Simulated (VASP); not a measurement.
# Li6ScCl8 (Fm-3m) in VASP: single point with PBEsol

Aim: the single point of Li6ScCl8 with PBEsol.

All numbers are computed with VASP 6.6.1; they aren't measurements. Logs are shortened: lines on timing, memory, paths and dates and some standing lists are left out, and cuts for length are marked.

## Step 1: The cell of the first run

Symmetry: Fm-3m, No. 225, cubic system. Conventional cell: a = 10.416 Å, b = 10.416 Å, c = 10.416 Å, α = 90.00°, β = 90.00°, γ = 90.00°. Cl (site symmetry -43m) has 6 Li at 2.60 Å within 3.4 Å. Within 3.4 Å of Cl (site symmetry 4mm) lie 1 Sc at 2.55 Å and 4 Li at 2.60 Å. Sc (site symmetry m-3m) has 6 Cl at 2.55 Å within 3.4 Å. Within 3.4 Å of Li (site symmetry mmm) lie 6 Cl at 2.60 Å.

## Step 2: Single point, PBEsol

The input, INCAR:

```
SYSTEM = Li6ScCl8
  PREC = Accurate
  ENCUT = 750
  EDIFF = 1E-6
  ISMEAR = 1
  SIGMA = 0.0868
  LREAL = .FALSE.
  LASPH = .TRUE.
  NELM = 120
  ALGO = Normal
  ISIF = 2
  LWAVE = .FALSE.
  LCHARG = .FALSE.
  GGA = PS
  NBANDS = 56
  GGA_COMPAT = .FALSE.
```

The input, KPOINTS:

```
Automatic mesh
0
G
  4 4 4
  0 0 0
```

The input, POSCAR:

```
Li6ScCl8
1.0
    0.0000000000      5.2081660000      5.2081660000
    5.2081660000      0.0000000000      5.2081660000
    5.2081660000      5.2081660000      0.0000000000
Cl Sc Li
8 1 6
Direct
    0.2500000000      0.2500000000      0.2500000000
    0.7500000000      0.7500000000      0.7500000000
    0.7550000000      0.2450000000      0.2450000000
    0.2450000000      0.7550000000      0.2450000000
    0.2450000000      0.7550000000      0.7550000000
    0.7550000000      0.2450000000      0.7550000000
    0.2450000000      0.2450000000      0.7550000000
    0.7550000000      0.7550000000      0.2450000000
    0.0000000000      0.0000000000      0.0000000000
    0.5000000000      0.0000000000      0.0000000000
    0.5000000000      0.0000000000      0.5000000000
    0.0000000000      0.5000000000      0.5000000000
    0.0000000000      0.5000000000      0.0000000000
    0.5000000000      0.5000000000      0.0000000000
    0.0000000000      0.0000000000      0.5000000000
```

Potentials or basis: VASP PAW PBE potentials, release 64 (Cl, Sc_sv, Li_sv).

The run is started by

```bash
$ cat potpaw_PBE.64/Cl/POTCAR potpaw_PBE.64/Sc_sv/POTCAR potpaw_PBE.64/Li_sv/POTCAR > POTCAR
$ mpirun -np 1 vasp_std > vasp.out
```

OUTCAR:

```text
SYSTEM = Li6ScCl8
   PREC = Accurate
   ENCUT = 750
   EDIFF = 1E-6
   ISMEAR = 1
   LREAL = .FALSE.
   LASPH = .TRUE.
   NELM = 120
   ISIF = 2
   GGA = PS

 ion  position               nearest neighbor table
   1  0.250  0.250  0.250-  10 2.60  11 2.60  12 2.60  13 2.60  14 2.60  15 2.60
   2  0.750  0.750  0.750-  10 2.60  11 2.60  12 2.60  13 2.60  14 2.60  15 2.60
   3  0.755  0.245  0.245-   9 2.55  11 2.60  13 2.60  14 2.60  15 2.60
   4  0.245  0.755  0.245-   9 2.55  10 2.60  12 2.60  14 2.60  15 2.60
   5  0.245  0.755  0.755-   9 2.55  11 2.60  13 2.60  14 2.60  15 2.60
   6  0.755  0.245  0.755-   9 2.55  10 2.60  12 2.60  14 2.60  15 2.60
   7  0.245  0.245  0.755-   9 2.55  10 2.60  11 2.60  12 2.60  13 2.60
   8  0.755  0.755  0.245-   9 2.55  10 2.60  11 2.60  12 2.60  13 2.60
   9  0.000  0.000  0.000-   3 2.55   4 2.55   5 2.55   6 2.55   7 2.55   8 2.55
  10  0.500  0.000  0.000-   1 2.60   2 2.60   4 2.60   6 2.60   7 2.60   8 2.60
  11  0.500  0.000  0.500-   1 2.60   2 2.60   3 2.60   5 2.60   7 2.60   8 2.60
  12  0.000  0.500  0.500-   1 2.60   2 2.60   4 2.60   6 2.60   7 2.60   8 2.60
  13  0.000  0.500  0.000-   1 2.60   2 2.60   3 2.60   5 2.60   7 2.60   8 2.60
  14  0.500  0.500  0.000-   1 2.60   2 2.60   3 2.60   4 2.60   5 2.60   6 2.60
  15  0.000  0.000  0.500-   1 2.60   2 2.60   3 2.60   4 2.60   5 2.60   6 2.60

  LATTYP: Found a face centered cubic cell.
 ALAT       =    10.4163320000

  Lattice vectors:

 A1 = (   0.0000000000,   5.2081660000,   5.2081660000)
 A2 = (   5.2081660000,   0.0000000000,   5.2081660000)
 A3 = (   5.2081660000,   5.2081660000,   0.0000000000)

Analysis of symmetry for initial positions (statically):
=====================================================================
 Subroutine PRICEL returns:
 Original cell was already a primitive cell.

 Routine SETGRP: Setting up the symmetry group for a
 face centered cubic supercell.

 Subroutine GETGRP returns: Found 48 space group operations
 (whereof 48 operations were pure point group operations)
 out of a pool of 48 trial point group operations.

The static configuration has the point symmetry O_h .

Analysis of symmetry for dynamics (positions and initial velocities):
=====================================================================
 Subroutine PRICEL returns:
 Original cell was already a primitive cell.

 Routine SETGRP: Setting up the symmetry group for a
 face centered cubic supercell.

 Subroutine GETGRP returns: Found 48 space group operations
 (whereof 48 operations were pure point group operations)
 out of a pool of 48 trial point group operations.

The dynamic configuration has the point symmetry O_h .

 Subroutine INISYM returns: Found 48 space group operations
 (whereof 48 operations are pure point group operations),
 and found     1 'primitive' translations

----------------------------------------------------------------------------------------

                                     Primitive cell

  volume of cell :     282.5429

  direct lattice vectors                    reciprocal lattice vectors
     0.000000000  5.208166000  5.208166000    -0.096003084  0.096003084  0.096003084
     5.208166000  0.000000000  5.208166000     0.096003084 -0.096003084  0.096003084
     5.208166000  5.208166000  0.000000000     0.096003084  0.096003084 -0.096003084

  length of vectors
     7.365458992  7.365458992  7.365458992     0.166282220  0.166282220  0.166282220

  position of ions in fractional coordinates (direct lattice)
     0.250000000  0.250000000  0.250000000
     0.750000000  0.750000000  0.750000000
     0.755000000  0.245000000  0.245000000
     0.245000000  0.755000000  0.245000000
     0.245000000  0.755000000  0.755000000
     0.755000000  0.245000000  0.755000000
     0.245000000  0.245000000  0.755000000
     0.755000000  0.755000000  0.245000000
     0.000000000  0.000000000  0.000000000
     0.500000000  0.000000000  0.000000000
     0.500000000  0.000000000  0.500000000
     0.000000000  0.500000000  0.500000000
     0.000000000  0.500000000  0.000000000
     0.500000000  0.500000000  0.000000000
     0.000000000  0.000000000  0.500000000

  ion indices of the primitive-cell ions
   primitive index   ion index
                 1           1
                 2           2
                 3           3
                 4           4
                 5           5
                 6           6
                 7           7
                 8           8
                 9           9
                10          10
                11          11
                12          12
                13          13
                14          14
                15          15

----------------------------------------------------------------------------------------

 KPOINTS: Automatic mesh

Automatic generation of k-mesh.
 Grid dimensions read from file:
 generate k-points for:    4    4    4

 Generating k-lattice:

  Cartesian coordinates                     Fractional coordinates (reciprocal lattice)
    -0.024000771  0.024000771  0.024000771     0.250000000  0.000000000  0.000000000
     0.024000771 -0.024000771  0.024000771     0.000000000  0.250000000  0.000000000
     0.024000771  0.024000771 -0.024000771     0.000000000  0.000000000  0.250000000

  Length of vectors
     0.041570555  0.041570555  0.041570555

  Shift w.r.t. Gamma in fractional coordinates (k-lattice)
     0.000000000  0.000000000  0.000000000

 Subroutine IBZKPT returns following result:
 ===========================================

 Found      8 irreducible k-points:

 Following reciprocal coordinates:
            Coordinates               Weight
  0.000000  0.000000  0.000000      1.000000
  0.250000  0.000000  0.000000      8.000000
  0.500000  0.000000  0.000000      4.000000
  0.250000  0.250000  0.000000      6.000000
  0.500000  0.250000  0.000000     24.000000
 -0.250000  0.250000  0.000000     12.000000
  0.500000  0.500000  0.000000      3.000000
 -0.250000  0.500000  0.250000      6.000000
   k-points           NKPTS =      8   k-points in BZ     NKDIM =      8   number of bands    NBANDS=     56
   number of dos      NEDOS =    301   number of ions     NIONS =     15
   total plane-waves  NPLWV = 343000
   dimension x,y,z NGX =    70 NGY =   70 NGZ =   70
   dimension x,y,z NGXF=   140 NGYF=  140 NGZF=  140
   ions per type =               8   1   6
   NGX,Y,Z   is equivalent  to a cutoff of  15.80, 15.80, 15.80 a.u.
   NGXF,Y,Z  is equivalent  to a cutoff of  31.60, 31.60, 31.60 a.u.
 SYSTEM =  Li6ScCl8
   PREC   = accura    normal or accurate (medium, high low for compatibility)
   ISTART =      0    job   : 0-new  1-cont  2-samecut
   ICHARG =      2    charge: 1-file 2-atom 10-const
   ISPIN  =      1    spin polarized calculation?
   LNONCOLLINEAR =      F non collinear calculations
   LSORBIT =      F    spin-orbit coupling
   LASPH  =      T    aspherical Exc in radial PAW
   ENCUT  =  750.0 eV  55.12 Ry    7.42 a.u.  16.45 16.45 16.45*2*pi/ulx,y,z
   NELM   =    120;   NELMIN=  2; NELMDL= -5     # of ELM steps
   EDIFF  = 0.1E-05   stopping-criterion for ELM
   LREAL  =      F    real-space projection
   EDIFFG = 0.1E-04   stopping-criterion for IOM
   NSW    =      0    number of steps for IOM
   IBRION =     -1    ionic relax: 0-MD 1-quasi-New 2-CG
   NFREE  =      0    steps in history (QN), initial steepest desc. (CG)
   ISIF   =      2    stress and relaxation
   ISYM   =      2    0-nonsym 1-usesym 2-fastsym
   POTIM  = 0.5000    time-step for ionic-motion
   TEBEG  =    0.0;   TEEND  =   0.0 temperature during run
   PSTRESS=    0.0 pullay stress
   NELECT =      85.0000    total number of electrons
   NUPDOWN=      -1.0000    fix difference up-down
   EMIN   =  10.00;   EMAX   =-10.00  energy-range for DOS
   EFERMI =   0.00;   METHOD = LEGACY
   ISMEAR =     1;   SIGMA  =   0.09  broadening in eV -4-tet -1-fermi 0-gaus
   EFERMI_NEDOS =   21; number of points for ismear=-14 and -15
   IALGO  =     38    algorithm
   IMIX   =      4    mixing-type and parameters
     AMIX     =   0.40;   BMIX     =  1.00
     AMIX_MAG =   1.60;   BMIX_MAG =  1.00
  volume/ion in A,a.u.               =      18.84       127.11
  Fermi-wavevector in a.u.,A,eV,Ry     =   1.096949  2.072932 16.371843  1.203296
  Thomas-Fermi vector in A             =   2.233300
   LORBIT       =      0    0 simple, 1 ext, 2 COOP (PROOUT), +10 PAW based schemes
   GGA     = PS    functional components
   LHFCALC =     F    Hartree Fock is set to
   AEXX    =    0.0000 exact exchange contribution
   IVDW    =     0    specifies the selected vdW correction
   LEPSILON=     F    determine dielectric tensor
   LRPA    =     F    only Hartree local field effects (RPA)
 non-spin polarized calculation
 Methfessel and Paxton  Order N= 1 SIGMA  =   0.09
  energy-cutoff  :      750.00
  volume of cell :      282.54
 maximum number of plane-waves:     13323
 NGX is ok and might be reduce to    70

 number of electron      85.0000002 magnetization

 Free energy of the ion-electron system (eV)
  ---------------------------------------------------
  ext. energy  EPLUGINS =         0.00000000
  ---------------------------------------------------
  free energy    TOTEN  =       -61.24863684 eV

  energy without entropy =      -61.24388461  energy(sigma->0) =      -61.24705276

 E-fermi :   5.6607     XC(G=0):  -8.7974

 val. band max:        5.6600469086   @ k =   0.2500   0.0000   0.0000
 cond. band min:       5.6832304093   @ k =   0.5000   0.2500   0.0000
 fundamental gap:      0.0231835008
 Fermi energy:         5.6607251306

 k-point     1 :       0.0000    0.0000    0.0000
  band No.  band energies     occupation
      1     -45.2349      2.00000
      2     -42.7301      2.00000
      3     -42.7285      2.00000
      4     -42.7285      2.00000
      5     -42.7285      2.00000
      6     -42.7278      2.00000
[... 46 lines left out ...]
     53       7.8117      0.00000
     54       7.8117      0.00000

 k-point     2 :       0.2500    0.0000    0.0000
  band No.  band energies     occupation
      1     -45.2349      2.00000
      2     -42.7298      2.00000
      3     -42.7287      2.00000
      4     -42.7284      2.00000
      5     -42.7284      2.00000
      6     -42.7279      2.00000
[... 46 lines left out ...]
     53       8.0770      0.00000
     54       8.0770      0.00000

 k-point     3 :       0.5000    0.0000    0.0000
  band No.  band energies     occupation
      1     -45.2349      2.00000
      2     -42.7293      2.00000
      3     -42.7293      2.00000
      4     -42.7281      2.00000
      5     -42.7281      2.00000
      6     -42.7281      2.00000
[... 46 lines left out ...]
     53       8.4403      0.00000
     54       8.5744      0.00000
[... 172 lines left out ...]
 k-point     7 :       0.5000    0.5000    0.0000
  band No.  band energies     occupation
      1     -45.2349      2.00000
      2     -42.7293      2.00000
      3     -42.7285      2.00000
      4     -42.7285      2.00000
      5     -42.7285      2.00000
      6     -42.7285      2.00000
[... 46 lines left out ...]
     53       8.6131      0.00000
     54       9.4041      0.00000

 k-point     8 :      -0.2500    0.5000    0.2500
  band No.  band energies     occupation
      1     -45.2349      2.00000
      2     -42.7290      2.00000
      3     -42.7290      2.00000
      4     -42.7285      2.00000
      5     -42.7285      2.00000
      6     -42.7280      2.00000
[... 46 lines left out ...]
     53       8.9702      0.00000
     54       8.9703      0.00000
 [bands above 54 left out]

------------------------ aborting loop because EDIFF is reached ----------------------------------------

  FORCE on cell =-STRESS in cart. coord.  units (eV):
  Direction    XX          YY          ZZ          XY          YZ          ZX
  --------------------------------------------------------------------------------------
  -------------------------------------------------------------------------------------
  Total       -2.6269714     -2.6269714     -2.6269714      0.0000000     -0.0000000     -0.0000000
  in kB      -14.8964049    -14.8964049    -14.8964049      0.0000000     -0.0000000     -0.0000000
  external PRESSURE =     -14.8964049 kB  Pullay stress =       0.0000000 kB

 VOLUME and BASIS-vectors are now :
 -----------------------------------------------------------------------------
  energy-cutoff  :      750.00
  volume of cell :      282.54
      direct lattice vectors                 reciprocal lattice vectors
     0.000000000  5.208166000  5.208166000    -0.096003084  0.096003084  0.096003084
     5.208166000  0.000000000  5.208166000     0.096003084 -0.096003084  0.096003084
     5.208166000  5.208166000  0.000000000     0.096003084  0.096003084 -0.096003084

 POSITION                                       TOTAL-FORCE (eV/Angst)
 -----------------------------------------------------------------------------------
      2.60408      2.60408      2.60408         0.000000      0.000000      0.000000
      7.81225      7.81225      7.81225        -0.000000      0.000000      0.000000
      2.55200      5.20817      5.20817         0.072970      0.000000      0.000000
      5.20817      2.55200      5.20817         0.000000      0.072970      0.000000
      7.86433      5.20817      5.20817        -0.072970      0.000000      0.000000
      5.20817      7.86433      5.20817         0.000000     -0.072970      0.000000
      5.20817      5.20817      2.55200         0.000000      0.000000      0.072970
      5.20817      5.20817      7.86433         0.000000      0.000000     -0.072970
      0.00000      0.00000      0.00000         0.000000      0.000000      0.000000
      0.00000      2.60408      2.60408         0.000000      0.000000      0.000000
      2.60408      5.20817      2.60408         0.000000      0.000000      0.000000
      5.20817      2.60408      2.60408         0.000000      0.000000      0.000000
      2.60408      0.00000      2.60408         0.000000      0.000000      0.000000
      2.60408      2.60408      5.20817         0.000000      0.000000      0.000000
      2.60408      2.60408      0.00000         0.000000      0.000000      0.000000
 -----------------------------------------------------------------------------------
    total drift:                                0.000000      0.000000      0.000000

  FREE ENERGIE OF THE ION-ELECTRON SYSTEM (eV)
  ---------------------------------------------------
  free  energy   TOTEN  =       -61.2486368400 eV

  energy  without entropy=      -61.2438846083  energy(sigma->0) =      -61.24705276
```

Run time: 6 min. Hardware: 1 thread of Intel Xeon (Emerald Rapids), shared host; peak memory 0.78 GiB.

Results:

* Free energy: -61.2486 eV
* Pressure: -1.5 GPa
* Largest force: 0.073 eV/Å
* Band gap on the k mesh: zero (an odd number of electrons rules out a gap without spin polarisation)

Forces on the atoms (eV/Å):
```
Cl   0.000  0.000  0.000
Cl   0.000  0.000  0.000
Cl   0.073  0.000  0.000
Cl   0.000  0.073  0.000
Cl  -0.073  0.000  0.000
Cl   0.000 -0.073  0.000
Cl   0.000  0.000  0.073
Cl   0.000  0.000 -0.073
Sc   0.000  0.000  0.000
Li   0.000  0.000  0.000
Li   0.000  0.000  0.000
Li   0.000  0.000  0.000
Li   0.000  0.000  0.000
Li   0.000  0.000  0.000
Li   0.000  0.000  0.000
```

Caveat: the PAW data sets were made with another functional, which shifts forces and pressure a little; an odd number of electrons without spin polarisation forces a metal; a magnetic or distorted state may lie lower.

The gap in the log of VASP goes by the Fermi energy; the results here count the filled bands.